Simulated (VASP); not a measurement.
The system is HF.

```
CELL_PARAMETERS angstrom
3.14839 0.00000 0.00000
0.00000 3.14839 0.00000
0.00000 0.00000 3.97827
ATOMIC_POSITIONS crystal
H 0.00000 0.50000 0.23510
H 0.50000 0.00000 0.76490
F 0.00000 0.00000 0.00000
F 0.50000 0.50000 0.00000
```

| Item | Value |
| --- | --- |
| Program | VASP 6.6.1 |
| Task | relaxation of cell and atoms |
| Functional | PBE |
| Potentials or basis | VASP PAW PBE potentials, release 64 (H, F) |
| Cutoff | 600 eV |
| k mesh | 6 × 6 × 4 |
| Occupations | gaussian, width 0.1 eV |
| Spin | no spin polarisation |

At the start: pressure -5.4 GPa; volume 9.86 Å³/atom.

Q: How do energy, volume and symmetry change on relaxing?

A: Over 16 steps the energy falls by 794.0 meV/atom and the volume is 8.56 Å³/atom (-13.1 %); space group P4/mmm (No. 123, to 0.05 Å).

The path:
```
step  energy change (eV)  largest force (eV/Å)  pressure (GPa)  volume (Å³)
   1              0.0000                3.3036           -5.39        39.43
   2             -1.3956                2.6772           -8.04        37.45
   3             -2.6577                0.7077          -12.63        31.83
   4             -3.0316                0.3501            3.71        27.20
   5             -3.0316                0.3502            3.71        27.20
   6             -3.0707                0.2637            2.94        27.76
   7             -3.1386                0.0230            0.82        29.45
   8             -3.1461                0.0919           -0.14        30.28
   9             -3.1532                0.0897            2.04        30.39
  10             -3.1532                0.0897            2.12        30.39
  11             -3.1590                0.0810            1.71        30.86
  12             -3.1705                0.0536            0.62        32.29
  13             -3.1742                0.0073           -1.10        35.18
  14             -3.1754                0.0108           -0.66        34.31
  15             -3.1754                0.0149           -0.53        34.10
  16             -3.1758                0.0024            0.41        34.26
```

Final structure:
```
CELL_PARAMETERS angstrom
3.11992 0.00000 0.00000
0.00000 3.11992 0.00000
0.00000 0.00000 3.51933
ATOMIC_POSITIONS crystal
H 0.00000 0.50000 0.99970
H 0.50000 0.00000 0.00030
F 0.00000 0.00000 0.00000
F 0.50000 0.50000 0.00000
```

Cost: the PBE cell relaxation behind this (4 atoms in its input) took 1.9 min (wall time) on one MPI rank of Intel Xeon Platinum 8488C (Sapphire Rapids). Command: `mpirun -np 1 vasp_std > vasp.out`. The host was shared, so the time is rough.
